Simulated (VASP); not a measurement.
# TePt (Pm-3m) in VASP: single point with PBE

Aim: the single point of TePt with PBE.

Program: VASP 6.6.1. These are calculated values, not measurements. Logs are shortened: lines on timing, memory, paths and dates and some standing lists are left out, and cuts for length are marked.

### Step 1. The cell of the first run

Symmetry: Pm-3m, No. 221, cubic system. Conventional cell: a = 3.559 Å, b = 3.559 Å, c = 3.559 Å, α = 90.00°, β = 90.00°, γ = 90.00°. Pt (site symmetry m-3m) has 8 Te at 3.08 Å and 6 Pt at 3.56 Å within 4.1 Å. Within 4.1 Å of Te (site symmetry m-3m) lie 8 Pt at 3.08 Å and 6 Te at 3.56 Å.

### Step 2. Single point, PBE

Contents of INCAR:

```
SYSTEM = TePt
ALGO = Normal ; EDIFF = 1E-6
ENCUT = 500 ; GGA = PE
GGA_COMPAT = .FALSE. ; ISIF = 2
ISMEAR = -1 ; LASPH = .TRUE.
LCHARG = .FALSE. ; LREAL = .FALSE.
LWAVE = .FALSE. ; NBANDS = 15
NELM = 120 ; PREC = Accurate
SIGMA = 0.03
```

Contents of KPOINTS:

```
k-points
0
G
  5 5 5
  0 0 0
```

Contents of POSCAR:

```
TePt
1.0
    3.5591902800      0.0000000000      0.0000000000
    0.0000000000      3.5591902800      0.0000000000
    0.0000000000      0.0000000000      3.5591902800
Pt Te
1 1
Direct
    0.0000000000      0.0000000000      0.0000000000
    0.5000000000      0.5000000000      0.5000000000
```

Potentials or basis: VASP PAW PBE potentials, release 64 (Pt, Te).

Run with:

```sh
$ cat potpaw_PBE.64/Pt/POTCAR potpaw_PBE.64/Te/POTCAR > POTCAR
$ mpirun -np 1 vasp_std > vasp.out
```

OUTCAR:

```text
SYSTEM = TePt
   EDIFF = 1E-6
   ENCUT = 500
   GGA = PE
   ISIF = 2
   ISMEAR = -1
   LASPH = .TRUE.
   LREAL = .FALSE.
   NELM = 120
   PREC = Accurate

 ion  position               nearest neighbor table
   1  0.000  0.000  0.000-   2 3.08   2 3.08   2 3.08   2 3.08   2 3.08   2 3.08   2 3.08   2 3.08

   2  0.500  0.500  0.500-   1 3.08   1 3.08   1 3.08   1 3.08   1 3.08   1 3.08   1 3.08   1 3.08

  LATTYP: Found a simple cubic cell.
 ALAT       =     3.5591902800

  Lattice vectors:

 A1 = (   3.5591902800,   0.0000000000,   0.0000000000)
 A2 = (   0.0000000000,   3.5591902800,   0.0000000000)
 A3 = (   0.0000000000,   0.0000000000,   3.5591902800)

Analysis of symmetry for initial positions (statically):
=====================================================================
 Subroutine PRICEL returns:
 Original cell was already a primitive cell.

 Routine SETGRP: Setting up the symmetry group for a
 simple cubic supercell.

 Subroutine GETGRP returns: Found 48 space group operations
 (whereof 48 operations were pure point group operations)
 out of a pool of 48 trial point group operations.

The static configuration has the point symmetry O_h .

Analysis of symmetry for dynamics (positions and initial velocities):
=====================================================================
 Subroutine PRICEL returns:
 Original cell was already a primitive cell.

 Routine SETGRP: Setting up the symmetry group for a
 simple cubic supercell.

 Subroutine GETGRP returns: Found 48 space group operations
 (whereof 48 operations were pure point group operations)
 out of a pool of 48 trial point group operations.

The dynamic configuration has the point symmetry O_h .

 Subroutine INISYM returns: Found 48 space group operations
 (whereof 48 operations are pure point group operations),
 and found     1 'primitive' translations

----------------------------------------------------------------------------------------

                                     Primitive cell

  volume of cell :      45.0872

  direct lattice vectors                    reciprocal lattice vectors
     3.559190280  0.000000000  0.000000000     0.280962781  0.000000000  0.000000000
     0.000000000  3.559190280  0.000000000     0.000000000  0.280962781  0.000000000
     0.000000000  0.000000000  3.559190280     0.000000000  0.000000000  0.280962781

  length of vectors
     3.559190280  3.559190280  3.559190280     0.280962781  0.280962781  0.280962781

  position of ions in fractional coordinates (direct lattice)
     0.000000000  0.000000000  0.000000000
     0.500000000  0.500000000  0.500000000

  ion indices of the primitive-cell ions
   primitive index   ion index
                 1           1
                 2           2

----------------------------------------------------------------------------------------

 KPOINTS: k-points

Automatic generation of k-mesh.
 Grid dimensions read from file:
 generate k-points for:    5    5    5

 Generating k-lattice:

  Cartesian coordinates                     Fractional coordinates (reciprocal lattice)
     0.056192556  0.000000000  0.000000000     0.200000000  0.000000000  0.000000000
     0.000000000  0.056192556  0.000000000     0.000000000  0.200000000  0.000000000
     0.000000000  0.000000000  0.056192556     0.000000000  0.000000000  0.200000000

  Length of vectors
     0.056192556  0.056192556  0.056192556

  Shift w.r.t. Gamma in fractional coordinates (k-lattice)
     0.000000000  0.000000000  0.000000000

 Subroutine IBZKPT returns following result:
 ===========================================

 Found     10 irreducible k-points:

 Following reciprocal coordinates:
            Coordinates               Weight
  0.000000  0.000000  0.000000      1.000000
  0.200000  0.000000  0.000000      6.000000
  0.400000  0.000000  0.000000      6.000000
  0.200000  0.200000  0.000000     12.000000
  0.400000  0.200000  0.000000     24.000000
  0.400000  0.400000  0.000000     12.000000
  0.200000  0.200000  0.200000      8.000000
  0.400000  0.200000  0.200000     24.000000
  0.400000  0.400000  0.200000     24.000000
  0.400000  0.400000  0.400000      8.000000
   k-points           NKPTS =     10   k-points in BZ     NKDIM =     10   number of bands    NBANDS=     15
   number of dos      NEDOS =    301   number of ions     NIONS =      2
   total plane-waves  NPLWV =  21952
   dimension x,y,z NGX =    28 NGY =   28 NGZ =   28
   dimension x,y,z NGXF=    56 NGYF=   56 NGZF=   56
   ions per type =               1   1
   NGX,Y,Z   is equivalent  to a cutoff of  13.08, 13.08, 13.08 a.u.
   NGXF,Y,Z  is equivalent  to a cutoff of  26.16, 26.16, 26.16 a.u.
 SYSTEM =  TePt
   PREC   = accura    normal or accurate (medium, high low for compatibility)
   ISTART =      0    job   : 0-new  1-cont  2-samecut
   ICHARG =      2    charge: 1-file 2-atom 10-const
   ISPIN  =      1    spin polarized calculation?
   LNONCOLLINEAR =      F non collinear calculations
   LSORBIT =      F    spin-orbit coupling
   LASPH  =      T    aspherical Exc in radial PAW
   ENCUT  =  500.0 eV  36.75 Ry    6.06 a.u.   6.49  6.49  6.49*2*pi/ulx,y,z
   NELM   =    120;   NELMIN=  2; NELMDL= -5     # of ELM steps
   EDIFF  = 0.1E-05   stopping-criterion for ELM
   LREAL  =      F    real-space projection
   EDIFFG = 0.1E-04   stopping-criterion for IOM
   NSW    =      0    number of steps for IOM
   IBRION =     -1    ionic relax: 0-MD 1-quasi-New 2-CG
   NFREE  =      0    steps in history (QN), initial steepest desc. (CG)
   ISIF   =      2    stress and relaxation
   ISYM   =      2    0-nonsym 1-usesym 2-fastsym
   POTIM  = 0.5000    time-step for ionic-motion
   TEBEG  =    0.0;   TEEND  =   0.0 temperature during run
   PSTRESS=    0.0 pullay stress
   NELECT =      16.0000    total number of electrons
   NUPDOWN=      -1.0000    fix difference up-down
   EMIN   =  10.00;   EMAX   =-10.00  energy-range for DOS
   EFERMI =   0.00;   METHOD = LEGACY
   ISMEAR =    -1;   SIGMA  =   0.03  broadening in eV -4-tet -1-fermi 0-gaus
   EFERMI_NEDOS =   21; number of points for ismear=-14 and -15
   IALGO  =     38    algorithm
   IMIX   =      4    mixing-type and parameters
     AMIX     =   0.40;   BMIX     =  1.00
     AMIX_MAG =   1.60;   BMIX_MAG =  1.00
  volume/ion in A,a.u.               =      22.54       152.13
  Fermi-wavevector in a.u.,A,eV,Ry     =   1.159036  2.190261 18.277585  1.343365
  Thomas-Fermi vector in A             =   2.295633
   LORBIT       =      0    0 simple, 1 ext, 2 COOP (PROOUT), +10 PAW based schemes
   GGA     = PE    functional components
   LHFCALC =     F    Hartree Fock is set to
   AEXX    =    0.0000 exact exchange contribution
   IVDW    =     0    specifies the selected vdW correction
   LEPSILON=     F    determine dielectric tensor
   LRPA    =     F    only Hartree local field effects (RPA)
 non-spin polarized calculation
  energy-cutoff  :      500.00
  volume of cell :       45.09
 maximum number of plane-waves:      1189
 NGX is ok and might be reduce to    28
   NGX = 13   NGY = 13   NGZ = 13

 number of electron      16.0000000 magnetization

 Free energy of the ion-electron system (eV)
  ---------------------------------------------------
  ext. energy  EPLUGINS =         0.00000000
  ---------------------------------------------------
  free energy    TOTEN  =        -8.74904080 eV

  energy without entropy =       -8.74581382  energy(sigma->0) =       -8.74742731

 E-fermi :   8.9290     XC(G=0): -11.1698

 val. band max:        8.8834684181   @ k =   0.2000   0.0000   0.0000
 cond. band min:       9.0753111031   @ k =   0.4000   0.4000   0.4000
 fundamental gap:      0.1918426850
 Fermi energy:         8.9290389253

 k-point     1 :       0.0000    0.0000    0.0000
  band No.  band energies     occupation
      1      -4.7740      2.00000
      2       5.2128      2.00000
      3       5.2128      2.00000
      4       6.6719      2.00000
      5       6.6719      2.00000
      6       6.6719      2.00000
      7       7.6992      2.00000
      8       7.6992      2.00000
      9       7.6992      2.00000
     10       8.7920      1.97943
     11      15.5316      0.00000
     12      15.5316      0.00000
     13      21.3512      0.00000
     14      21.3512      0.00000
     15      21.3512      0.00000

 k-point     2 :       0.2000    0.0000    0.0000
  band No.  band energies     occupation
      1      -4.3984      2.00000
      2       4.0785      2.00000
      3       5.3072      2.00000
      4       5.9079      2.00000
      5       5.9079      2.00000
      6       6.4906      2.00000
      7       6.6908      2.00000
      8       8.8835      1.64079
      9       8.8835      1.64079
     10      10.8488      0.00000
     11      15.1131      0.00000
     12      16.9529      0.00000
     13      18.6642      0.00000
     14      18.6642      0.00000
     15      19.0982      0.00000

 k-point     3 :       0.4000    0.0000    0.0000
  band No.  band energies     occupation
      1      -3.5671      2.00000
      2       1.7559      2.00000
      3       5.3114      2.00000
      4       5.3114      2.00000
      5       5.4700      2.00000
      6       6.7218      2.00000
      7       7.2043      2.00000
      8      10.5104      0.00000
      9      10.5104      0.00000
     10      12.3679      0.00000
     11      14.4594      0.00000
     12      14.7539      0.00000
     13      15.9223      0.00000
     14      15.9223      0.00000
     15      21.3024      0.00000
[... 91 lines left out ...]
 k-point     9 :       0.4000    0.4000    0.2000
  band No.  band energies     occupation
      1      -2.5092      2.00000
      2       3.3498      2.00000
      3       3.6176      2.00000
      4       5.3894      2.00000
      5       6.0210      2.00000
      6       6.5323      2.00000
      7       6.6761      2.00000
      8       7.6403      2.00000
      9       9.2063      0.00019
     10       9.8980      0.00000
     11      13.9111      0.00000
     12      14.7422      0.00000
     13      17.2779      0.00000
     14      19.4660      0.00000
     15      22.7041      0.00000

 k-point    10 :       0.4000    0.4000    0.4000
  band No.  band energies     occupation
      1      -1.8476      2.00000
      2       3.2618      2.00000
      3       3.2618      2.00000
      4       3.8599      2.00000
      5       7.0103      2.00000
      6       7.0103      2.00000
      7       7.1706      2.00000
      8       9.0753      0.01514
      9       9.0753      0.01514
     10      10.1270      0.00000
     11      11.7765      0.00000
     12      11.7765      0.00000
     13      14.0723      0.00000
     14      23.5277      0.00000
     15      23.5277      0.00000

------------------------ aborting loop because EDIFF is reached ----------------------------------------

  FORCE on cell =-STRESS in cart. coord.  units (eV):
  Direction    XX          YY          ZZ          XY          YZ          ZX
  --------------------------------------------------------------------------------------
  -------------------------------------------------------------------------------------
  Total       -2.5758083     -2.5758083     -2.5758083      0.0000000      0.0000000     -0.0000000
  in kB      -91.5314820    -91.5314820    -91.5314820      0.0000000      0.0000000     -0.0000000
  external PRESSURE =     -91.5314820 kB  Pullay stress =       0.0000000 kB

 VOLUME and BASIS-vectors are now :
 -----------------------------------------------------------------------------
  energy-cutoff  :      500.00
  volume of cell :       45.09
      direct lattice vectors                 reciprocal lattice vectors
     3.559190280  0.000000000  0.000000000     0.280962781  0.000000000  0.000000000
     0.000000000  3.559190280  0.000000000     0.000000000  0.280962781  0.000000000
     0.000000000  0.000000000  3.559190280     0.000000000  0.000000000  0.280962781

 POSITION                                       TOTAL-FORCE (eV/Angst)
 -----------------------------------------------------------------------------------
      0.00000      0.00000      0.00000         0.000000      0.000000      0.000000
      1.77960      1.77960      1.77960         0.000000      0.000000      0.000000
 -----------------------------------------------------------------------------------
    total drift:                               -0.000000      0.000000     -0.000000

  FREE ENERGIE OF THE ION-ELECTRON SYSTEM (eV)
  ---------------------------------------------------
  free  energy   TOTEN  =        -8.7490407997 eV

  energy  without entropy=       -8.7458138170  energy(sigma->0) =       -8.74742731
```

Wall time 5.1 s (1 thread of AMD EPYC 7R13 (Zen 3), shared host); peak memory 0.12 GiB.

Results:

```
Free energy            : -8.7490 eV
Pressure               : -9.2 GPa
Band gap on the k mesh : zero (band 8 reaches 10.51 eV, above the bottom of band 9 at 7.70 eV)
```

Levels at points of the mesh, in eV from the Fermi level:
| k point | band 4 | band 5 | band 6 | band 7 | band 8 | band 9 | band 10 | band 11 | band 12 | band 13 |
| --- | --- | --- | --- | --- | --- | --- | --- | --- | --- | --- |
| (0.00, 0.00, 0.00) | -2.26 | -2.26 | -2.26 | -1.23 | -1.23 | -1.23 | -0.14 | 6.60 | 6.60 | 12.42 |

Caveat: spin-orbit coupling is left out, which moves the levels of the heavy elements.
